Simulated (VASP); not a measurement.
# Zr2O: relaxation of cell and atoms with PBEsol

The system is Zr2O.

```
CELL_PARAMETERS angstrom
5.36683 0.00000 0.00000
0.00000 5.36683 0.00000
0.00000 0.00000 3.24541
ATOMIC_POSITIONS crystal
Zr 0.28757 0.28757 0.00000
Zr 0.71243 0.71243 0.00000
Zr 0.78757 0.21243 0.50000
Zr 0.21243 0.78757 0.50000
O 0.00000 0.00000 0.00000
O 0.50000 0.50000 0.50000
```

| Property | Result |
| --- | --- |
| Program | VASP 6.6.1 |
| Task | relaxation of cell and atoms |
| Functional | PBEsol |
| Potentials or basis | VASP PAW PBE potentials, release 64 (Zr_sv, O) |
| Cutoff | 600 eV |
| k mesh | 8 × 8 × 12 |
| Occupations | gaussian, width 0.1 eV |
| Spin | no spin polarisation |
| Dipole correction | no |
| Further INCAR settings | ALGO = Normal; EDIFF = 1e-06; IBRION = 2; EDIFFG = -0.01; NSW = 80; ISIF = 3 |

```yaml
Relaxed_volume: 15.61 Å³/atom
Relaxed_cell: a = 5.365 Å, b = 5.365 Å, c = 3.254 Å, α = 90.00°, β = 90.00°, γ = 90.00°
Space_group_after_relaxing_to_0.1_Å: P4_2/mnm (No. 136)
Energy_gained_by_relaxing: 0.5 meV/atom
Ionic_steps: 4
Pressure_after_relaxing: 0.0 GPa
Largest_force_after_relaxing: 0.003 eV/Å
Band_gap_on_the_k_mesh: zero (bands 30 and 31 overlap by 0.80 eV)
```

Forces on the atoms (eV/Å):
```
Zr  -0.002 -0.002  0.000
Zr   0.002  0.002  0.000
Zr  -0.002  0.002  0.000
Zr   0.002 -0.002  0.000
O    0.000  0.000  0.000
O    0.000  0.000  0.000
```

Step by step:
```csv
step,energy change (eV),largest force (eV/Å),pressure (GPa),volume (Å³)
1,0.0000,0.1200,0.39,93.48
2,-0.0018,0.0537,-0.58,93.99
3,-0.0019,0.0606,-0.48,93.94
4,-0.0031,0.0033,0.02,93.66
```

Final structure:
```
CELL_PARAMETERS angstrom
5.36476 0.00000 0.00000
0.00000 5.36476 0.00000
0.00000 0.00000 3.25428
ATOMIC_POSITIONS crystal
Zr 0.28905 0.28905 0.00000
Zr 0.71095 0.71095 0.00000
Zr 0.78905 0.21095 0.50000
Zr 0.21095 0.78905 0.50000
O 0.00000 0.00000 0.00000
O 0.50000 0.50000 0.50000
```

Levels at points of the mesh, in eV from the Fermi level:
```csv
k point,band 26,band 27,band 28,band 29,band 30,band 31,band 32,band 33,band 34,band 35
"(0.00, 0.00, 0.00)",-2.69,-0.64,-0.64,-0.20,0.20,0.30,0.51,0.91,0.91,1.34
"(0.50, 0.00, 0.00)",-2.70,-1.72,-1.72,0.14,0.14,1.03,1.03,1.14,1.14,2.44
"(0.50, 0.50, 0.00)",-2.01,-1.75,-1.75,-0.38,-0.38,0.71,0.71,1.23,1.23,1.30
"(0.00, 0.00, 0.50)",-1.56,-1.54,-1.54,-1.50,-1.50,0.94,0.94,2.39,2.39,2.42
"(0.50, 0.00, 0.50)",-2.29,-1.36,-1.36,-1.31,-1.31,0.63,0.63,2.64,2.64,2.70
"(0.50, 0.50, 0.50)",-2.49,-1.53,-1.53,-0.96,-0.96,0.57,0.57,2.32,2.32,3.01
```

Wall time 13 min on 1 thread of Intel(R) Xeon(R) Platinum 8488C (Sapphire Rapids), on a shared host, peak memory 0.49 GiB.

Caveat: the PAW data sets were made with another functional, which shifts forces and pressure a little.
